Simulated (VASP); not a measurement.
# Co (P6/mmm) in VASP: single point with PBE

Aim: the single point of Co with PBE.

Program: VASP 6.6.1. These are calculated values, not measurements. Logs are shortened: lines on timing, memory, paths and dates and some standing lists are left out, and cuts for length are marked.

**1. The cell of the first run**

It takes space group P6/mmm (No. 191, hexagonal). Conventional cell: a = 1.973 Å, b = 1.973 Å, c = 1.854 Å, α = 90.00°, β = 90.00°, γ = 120.00°. Co (site symmetry 6/mmm) has 8 Co at 1.85 to 1.97 Å within 2.5 Å.

This isn't the form of Co at room conditions, which is hcp.

**2. Single point, PBE, collinear spin, ferromagnetic start (6.25 Å³/atom)**

INCAR

```
PREC = Accurate ; ENCUT = 690
EDIFF = 1E-6 ; ISMEAR = -1
SIGMA = 0.1 ; LREAL = F
LASPH = T ; NELM = 200
ALGO = Normal ; ISIF = 2
LWAVE = F ; LCHARG = T
ISPIN = 2 ; MAGMOM = 1.7
LORBIT = 11 ; LMAXMIX = 4
GGA = PE ; LELF = T
LVHAR = T ; NBANDS = 18
GGA_COMPAT = F
```

KPOINTS

```
Automatic mesh
0
Gamma
  18 18 17
```

POSCAR

```
Co
1.0
    1.9733817345      0.0000000000      0.0000000000
   -0.9866908672      1.7089987134      0.0000000000
    0.0000000000      0.0000000000      1.8535133766
Co
1
Direct
    0.0000000000      0.0000000000      0.0000000000
```

Potentials or basis: VASP PAW PBE potentials, release 64 (Co_sv).

The run is started by

```
cat potpaw_PBE.64/Co_sv/POTCAR > POTCAR
mpirun -np 1 vasp_std > vasp.out
```

OUTCAR:

```text
PREC = Accurate
   ENCUT = 690
   EDIFF = 1E-6
   ISMEAR = -1
   LREAL = F
   LASPH = T
   NELM = 200
   ISIF = 2
   ISPIN = 2
   LORBIT = 11
   GGA = PE

 ion  position               nearest neighbor table
   1  0.000  0.000  0.000-

  LATTYP: Found a hexagonal cell.
 ALAT       =     1.9733817345
 C/A-ratio  =     0.9392573896

  Lattice vectors:

 A1 = (   1.9733817345,   0.0000000000,   0.0000000000)
 A2 = (  -0.9866908672,   1.7089987134,   0.0000000000)
 A3 = (   0.0000000000,   0.0000000000,   1.8535133766)

Analysis of symmetry for initial positions (statically):
=====================================================================
 Subroutine PRICEL returns:
 Original cell was already a primitive cell.

 Routine SETGRP: Setting up the symmetry group for a
 hexagonal supercell.

 Subroutine GETGRP returns: Found 24 space group operations
 (whereof 24 operations were pure point group operations)
 out of a pool of 24 trial point group operations.

The static configuration has the point symmetry D_6h.

Analysis of symmetry for dynamics (positions and initial velocities):
=====================================================================
 Subroutine PRICEL returns:
 Original cell was already a primitive cell.

 Routine SETGRP: Setting up the symmetry group for a
 hexagonal supercell.

 Subroutine GETGRP returns: Found 24 space group operations
 (whereof 24 operations were pure point group operations)
 out of a pool of 24 trial point group operations.

The dynamic configuration has the point symmetry D_6h.

Analysis of structural, dynamic, and magnetic symmetry:
=====================================================================
 Subroutine PRICEL returns:
 Original cell was already a primitive cell.

 Routine SETGRP: Setting up the symmetry group for a
 hexagonal supercell.

 Subroutine GETGRP returns: Found 24 space group operations
 (whereof 24 operations were pure point group operations)
 out of a pool of 24 trial point group operations.

The overall configuration has the point symmetry D_6h.

 Subroutine INISYM returns: Found 24 space group operations
 (whereof 24 operations are pure point group operations),
 and found     1 'primitive' translations

----------------------------------------------------------------------------------------

                                     Primitive cell

  volume of cell :       6.2510

  direct lattice vectors                    reciprocal lattice vectors
     1.973381734  0.000000000  0.000000000     0.506744328  0.292568974  0.000000000
    -0.986690867  1.708998713  0.000000000     0.000000000  0.585137948  0.000000000
     0.000000000  0.000000000  1.853513377     0.000000000  0.000000000  0.539515934

  length of vectors
     1.973381734  1.973381734  1.853513377     0.585137948  0.585137948  0.539515934

  position of ions in fractional coordinates (direct lattice)
     0.000000000  0.000000000  0.000000000

  ion indices of the primitive-cell ions
   primitive index   ion index
                 1           1

----------------------------------------------------------------------------------------

 KPOINTS: Automatic mesh

Automatic generation of k-mesh.
 Grid dimensions read from file:
 generate k-points for:   18   18   17

 Generating k-lattice:

  Cartesian coordinates                     Fractional coordinates (reciprocal lattice)
     0.028152463  0.016253832  0.000000000     0.055555556 -0.000000000  0.000000000
     0.000000000  0.032507664  0.000000000     0.000000000  0.055555556  0.000000000
     0.000000000  0.000000000  0.031736231     0.000000000  0.000000000  0.058823529

  Length of vectors
     0.032507664  0.032507664  0.031736231

  Shift w.r.t. Gamma in fractional coordinates (k-lattice)
     0.000000000  0.000000000  0.000000000

 Subroutine IBZKPT returns following result:
 ===========================================

 Found    333 irreducible k-points:

 Following reciprocal coordinates:
            Coordinates               Weight
  0.000000  0.000000  0.000000      1.000000
  0.055556 -0.000000  0.000000      6.000000
  0.111111 -0.000000  0.000000      6.000000
  0.166667  0.000000  0.000000      6.000000
  0.222222 -0.000000  0.000000      6.000000
  0.277778  0.000000  0.000000      6.000000
[... 16 lines left out ...]
  0.333333  0.111111  0.000000     12.000000
  0.388889  0.111111  0.000000     12.000000
 [... further k-points ...]
   k-points           NKPTS =    333   k-points in BZ     NKDIM =    333   number of bands    NBANDS=     18
   number of dos      NEDOS =    301   number of ions     NIONS =      1
   total plane-waves  NPLWV =   5184
   dimension x,y,z NGX =    18 NGY =   18 NGZ =   16
   dimension x,y,z NGXF=    36 NGYF=   36 NGZF=   32
   ions per type =               1
   NGX,Y,Z   is equivalent  to a cutoff of  15.16, 15.16, 14.35 a.u.
   NGXF,Y,Z  is equivalent  to a cutoff of  30.33, 30.33, 28.70 a.u.
 SYSTEM =  unknown system
   PREC   = accura    normal or accurate (medium, high low for compatibility)
   ISTART =      0    job   : 0-new  1-cont  2-samecut
   ICHARG =      2    charge: 1-file 2-atom 10-const
   ISPIN  =      2    spin polarized calculation?
   LNONCOLLINEAR =      F non collinear calculations
   LSORBIT =      F    spin-orbit coupling
   LASPH  =      T    aspherical Exc in radial PAW
   ENCUT  =  690.0 eV  50.71 Ry    7.12 a.u.   4.23  4.23  3.97*2*pi/ulx,y,z
   NELM   =    200;   NELMIN=  2; NELMDL= -5     # of ELM steps
   EDIFF  = 0.1E-05   stopping-criterion for ELM
   LREAL  =      F    real-space projection
   EDIFFG = 0.1E-04   stopping-criterion for IOM
   NSW    =      0    number of steps for IOM
   IBRION =     -1    ionic relax: 0-MD 1-quasi-New 2-CG
   NFREE  =      0    steps in history (QN), initial steepest desc. (CG)
   ISIF   =      2    stress and relaxation
   ISYM   =      2    0-nonsym 1-usesym 2-fastsym
   POTIM  = 0.5000    time-step for ionic-motion
   TEBEG  =    0.0;   TEEND  =   0.0 temperature during run
   PSTRESS=    0.0 pullay stress
   NELECT =      17.0000    total number of electrons
   NUPDOWN=      -1.0000    fix difference up-down
   EMIN   =  10.00;   EMAX   =-10.00  energy-range for DOS
   EFERMI =   0.00;   METHOD = LEGACY
   ISMEAR =    -1;   SIGMA  =   0.10  broadening in eV -4-tet -1-fermi 0-gaus
   EFERMI_NEDOS =   21; number of points for ismear=-14 and -15
   IALGO  =     38    algorithm
   IMIX   =      4    mixing-type and parameters
     AMIX     =   0.40;   BMIX     =  1.00
     AMIX_MAG =   1.60;   BMIX_MAG =  1.00
  volume/ion in A,a.u.               =       6.25        42.18
  Fermi-wavevector in a.u.,A,eV,Ry     =   2.285116  4.318243 71.046302  5.221756
  Thomas-Fermi vector in A             =   3.223354
   LORBIT       =     11    0 simple, 1 ext, 2 COOP (PROOUT), +10 PAW based schemes
   GGA     = PE    functional components
   LHFCALC =     F    Hartree Fock is set to
   AEXX    =    0.0000 exact exchange contribution
   IVDW    =     0    specifies the selected vdW correction
   LEPSILON=     F    determine dielectric tensor
   LRPA    =     F    only Hartree local field effects (RPA)
 spin polarized calculation
  energy-cutoff  :      690.00
  volume of cell :        6.25
 maximum number of plane-waves:       270
 NGX is ok and might be reduce to    18

 number of electron      17.0000002 magnetization      -0.0002103

 number of electron      17.0000002 magnetization       0.0000700

 Free energy of the ion-electron system (eV)
  ---------------------------------------------------
  ext. energy  EPLUGINS =         0.00000000
  ---------------------------------------------------
  free energy    TOTEN  =        -2.21252195 eV

  energy without entropy =       -2.17578398  energy(sigma->0) =       -2.19415296

 E-fermi :  24.0774     XC(G=0): -17.6975

 val. band max:       24.0639212958   @ k =   0.3889   0.0556   0.1176
 cond. band min:      24.0808001719   @ k =   0.1667   0.0556   0.1765
 fundamental gap:      0.0168788761
 Fermi energy:        24.0774448589

 spin component 1

 k-point     1 :       0.0000    0.0000    0.0000
  band No.  band energies     occupation
      1     -72.8314      1.00000
      2     -34.6517      1.00000
      3     -34.6517      1.00000
      4     -34.5101      1.00000
      5      11.5160      1.00000
      6      15.8717      1.00000
[... 10 lines left out ...]
     17      64.8683      0.00000
     18      80.2044      0.00000

 k-point     2 :       0.0556   -0.0000    0.0000
  band No.  band energies     occupation
      1     -72.8141      1.00000
      2     -34.7268      1.00000
      3     -34.6680      1.00000
      4     -34.5021      1.00000
      5      11.7080      1.00000
      6      15.9448      1.00000
[... 10 lines left out ...]
     17      66.9239      0.00000
     18      80.8892      0.00000
[... 442 lines left out ...]
 k-point    24 :       0.3889    0.1111    0.0000
  band No.  band energies     occupation
      1     -72.2373      1.00000
      2     -36.8798      1.00000
      3     -35.3448      1.00000
      4     -34.2413      1.00000
      5      15.3698      1.00000
      6      17.7410      1.00000
[... 10 lines left out ...]
     17      72.7360      0.00000
     18      78.8753      0.00000

 [... further k-points ...]

 spin component 2

 k-point     1 :       0.0000    0.0000    0.0000
  band No.  band energies     occupation
      1     -72.8314      1.00000
      2     -34.6516      1.00000
      3     -34.6516      1.00000
      4     -34.5100      1.00000
      5      11.5160      1.00000
      6      15.8718      1.00000
[... 10 lines left out ...]
     17      64.8684      0.00000
     18      80.2045      0.00000

 k-point     2 :       0.0556   -0.0000    0.0000
  band No.  band energies     occupation
      1     -72.8140      1.00000
      2     -34.7267      1.00000
      3     -34.6679      1.00000
      4     -34.5020      1.00000
      5      11.7081      1.00000
      6      15.9449      1.00000
[... 10 lines left out ...]
     17      66.9240      0.00000
     18      80.8894      0.00000
[... 442 lines left out ...]
 k-point    24 :       0.3889    0.1111    0.0000
  band No.  band energies     occupation
      1     -72.2372      1.00000
      2     -36.8797      1.00000
      3     -35.3448      1.00000
      4     -34.2412      1.00000
      5      15.3699      1.00000
      6      17.7411      1.00000
[... 10 lines left out ...]
     17      72.7361      0.00000
     18      78.8754      0.00000

 [... further k-points ...]

------------------------ aborting loop because EDIFF is reached ----------------------------------------

  FORCE on cell =-STRESS in cart. coord.  units (eV):
  Direction    XX          YY          ZZ          XY          YZ          ZX
  --------------------------------------------------------------------------------------
  -------------------------------------------------------------------------------------
  Total       18.0886721     18.0886721     18.0185578      0.0000000      0.0000000     -0.0000000
  in kB     4636.2698324   4636.2698322   4618.2989790      0.0000001      0.0000000     -0.0000000
  external PRESSURE =    4630.2795479 kB  Pullay stress =       0.0000000 kB

 VOLUME and BASIS-vectors are now :
 -----------------------------------------------------------------------------
  energy-cutoff  :      690.00
  volume of cell :        6.25
      direct lattice vectors                 reciprocal lattice vectors
     1.973381734  0.000000000  0.000000000     0.506744328  0.292568974  0.000000000
    -0.986690867  1.708998713  0.000000000     0.000000000  0.585137948  0.000000000
     0.000000000  0.000000000  1.853513377     0.000000000  0.000000000  0.539515934

 POSITION                                       TOTAL-FORCE (eV/Angst)
 -----------------------------------------------------------------------------------
      0.00000      0.00000      0.00000        -0.000000      0.000000      0.000000
 -----------------------------------------------------------------------------------
    total drift:                                0.000000      0.000000      0.000000

  FREE ENERGIE OF THE ION-ELECTRON SYSTEM (eV)
  ---------------------------------------------------
  free  energy   TOTEN  =        -2.2125219501 eV

  energy  without entropy=       -2.1757839779  energy(sigma->0) =       -2.19415296

 total charge

# of ion       s       p       d       tot
------------------------------------------
    1        2.430   6.318   7.258  16.006

 magnetization (x)

# of ion       s       p       d       tot
------------------------------------------
    1        0.000   0.000   0.000   0.000
```

It took 2.6 min on 1 thread of Intel Xeon Platinum 8259CL at 2.50GHz (Skylake/Cascade Lake), shared host; peak memory 0.19 GiB.

Results:

| Item | Value |
| --- | --- |
| Free energy | -2.2125 eV |
| Pressure | 463.0 GPa |
| Net moment | 0.00 μB per cell |
| Valence electrons inside the program's atomic spheres | Co 16.01 |

Stress tensor (GPa, compression positive):
```
463.63   0.00   0.00
  0.00 463.63   0.00
  0.00   0.00 461.83
```

Caveat: atoms lie so close that the PAW spheres overlap strongly, which falsifies energies and pressures; the cell stands under pressure; the moments typed at the start vanished in this run.
